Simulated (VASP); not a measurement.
A run of VASP 6.6.1 is set up as follows.

The input INCAR:

```
SYSTEM = Cu
ALGO     = Normal         ! electronic algorithm
EDIFF    = 1E-8           ! SCF threshold, eV
ENCUT    = 600            ! plane-wave cutoff, eV
IBRION   = 6              ! ionic algorithm
ISIF     = 3              ! what is computed and relaxed
ISMEAR   = -1             ! smearing method
LASPH    = .TRUE.         ! aspherical terms in the spheres
LCHARG   = .TRUE.         ! write CHGCAR
LREAL    = .FALSE.        ! projectors in reciprocal space
LWAVE    = .FALSE.        ! write WAVECAR
NBANDS   = 12             ! bands
NELM     = 80             ! most SCF steps
NFREE    = 2            
NSW      = 1              ! ionic steps
POTIM    = 0.015          ! step
PREC     = Accurate       ! precision mode
SIGMA    = 0.15           ! smearing width, eV
```

Contents of KPOINTS:

```
k-points
0
G
  24 24 24
  0 0 0
```

The input POSCAR:

```
Cu
1.0
   -1.4216756335      1.4216756335      1.3387864413
    1.4216756335     -1.4216756335      1.3387864413
    1.4216756335      1.4216756335     -1.3387864413
Cu
1
Direct
    0.0000000000      0.0000000000      0.0000000000
```

Potentials or basis: VASP PAW LDA potentials, release 64 (Cu).

Launch:

```sh
$ cat potpaw_LDA.64/Cu/POTCAR > POTCAR
$ mpirun -np 1 vasp_std > vasp.out
```

Predict the Voigt bulk modulus.

195 GPa.

Clamped-ion elastic tensor (GPa):
```
178 211 192   0   0   0
211 178 192   0   0   0
192 192 213   0   0   0
  0   0   0 117   0   0
  0   0   0   0 117   0
  0   0   0   0   0 138
```

On the elastic constants: the cell is under a pressure of 2.9 GPa, the mean of the first three numbers on the first "in kB" line of OUTCAR. With IBRION = 6, VASP's tables follow a convention in which the nine constants of the upper-left block (C11, C12, …, C33) lack the cell's pressure, while stability, moduli and sound speeds follow from the slopes of stress against strain, which include it. So 2.9 GPa was added to those nine, and the others, such as C44, are unchanged. That makes C11 178 GPa in place of 176, and the Voigt bulk modulus 195 GPa in place of 192.

Caveat: the cell is under stress, which shifts elastic constants; the elastic tensor has a negative eigenvalue, so either the cell is unstable as it stands or the mesh is too thin.

Run time: the LDA elastic-constant run behind this needed 72 min of wall time on one MPI rank of virtual AMD Turin. The host was shared with other jobs.
